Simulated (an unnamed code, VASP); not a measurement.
Two plane-wave programs on TiAl2

File INCAR:

```
SYSTEM = TiAl2
PREC = Accurate ; ENCUT = 520
EDIFF = 1E-6 ; ISMEAR = 0
SIGMA = 0.15 ; LREAL = .False.
LASPH = .True. ; NELM = 100
ALGO = Fast ; ISIF = 2
LWAVE = .False. ; LCHARG = .False.
GGA = PS ; NBANDS = 27
```

The input KPOINTS:

```
Automatic mesh
0
Gamma
  14 14 12
  0 0 0
```

POSCAR

```
TiAl2
1.0
    1.9015755909     -5.8756197550      0.0000000000
    1.9015755909      5.8756197550      0.0000000000
    0.0000000000      0.0000000000      3.9724249782
Ti Al
2 4
Direct
    0.6562199823      0.3437800177      0.0000000000
    0.3437800177      0.6562199823      0.0000000000
    0.0000000000      0.0000000000      0.0000000000
    0.8270962381      0.1729037619      0.5000000000
    0.1729037619      0.8270962381      0.5000000000
    0.5000000000      0.5000000000      0.5000000000
```

Input for the unnamed code:

```yaml
crystal:
  lattice:
    - [1.9015755909, -5.875619755, 0.0]
    - [1.9015755909, 5.875619755, 0.0]
    - [0.0, 0.0, 3.9724249782]
  atoms:
    - { symbol: Ti, position: [0.6562199823, 0.3437800177, 0.0] }
    - { symbol: Ti, position: [0.3437800177, 0.6562199823, 0.0] }
    - { symbol: Al, position: [0.0, 0.0, 0.0] }
    - { symbol: Al, position: [0.8270962381, 0.1729037619, 0.5] }
    - { symbol: Al, position: [0.1729037619, 0.8270962381, 0.5] }
    - { symbol: Al, position: [0.5, 0.5, 0.5] }
basis:
  ecutwfc: 420
kpoints:
  mp_grid: { grid: [14, 14, 12] }
hamiltonian:
  xc: pbesol
scf:
  occupations: { method: gaussian, width: 0.15 }
output:
  forces: true
  stress: true
  eigenvalues: true
```

Change from the starting cell: strain -0.025 along x and y, +0.000 along z, atoms carried along.

Alike in both runs: task single point; functional PBEsol; k mesh 14 × 14 × 12; occupations gaussian, width 0.15 eV; no spin polarisation.

|  | VASP | unnamed code |
| --- | --- | --- |
| version | VASP 6.6.1 | unnamed code |
| potentials or method | VASP PAW PBE potentials, release 64 (Ti_sv, Al) | scalar-relativistic, plane waves, PAW |
| plane-wave cutoff (eV) | 520 | 420 |
| valence electrons in the cell | 36 | 36 |

|  | VASP | unnamed code | unnamed code less VASP |
| --- | --- | --- | --- |
| gap on the k mesh at the Fermi level (eV) | none | none | - |
| pressure (GPa) | 6.7 | 6.6 | -0.11 |
| traceless stress, the component that is largest in VASP (GPa) | -2.87 | -2.86 | +0.008 |
| rms of the force components (eV/Å) | 0.061 | 0.059 | -0.0026 |

VASP's potentials were made for PBE, not for PBEsol. Atom by atom the forces differ by 0.003 eV/Å (rms over components). A gap of «none» marks a metal or a gap that the smearing closes. With one functional, cell and mesh, what is left measures potentials, basis and numerics.

Time and hardware:

|  | unnamed code | VASP |
| --- | --- | --- |
| wall time | 38 s | not given |
| run on | 2 threads | 1 core |
| processor | Arm Neoverse N1 | Intel Xeon 6975P-C (Granite Rapids) |
| launch command | `dft run input.yaml --threads 2 --pin off --max-ram 5120MiB --backend cpu --events-out ev --progress --plain --runs-dir out` | `mpirun -np 1 vasp_std > vasp.out` |

Each time is that of a single run on a host shared with other jobs, which can slow it. A time includes anything else that the run computed. The unnamed code was a development build. These times show the scale of the cost.
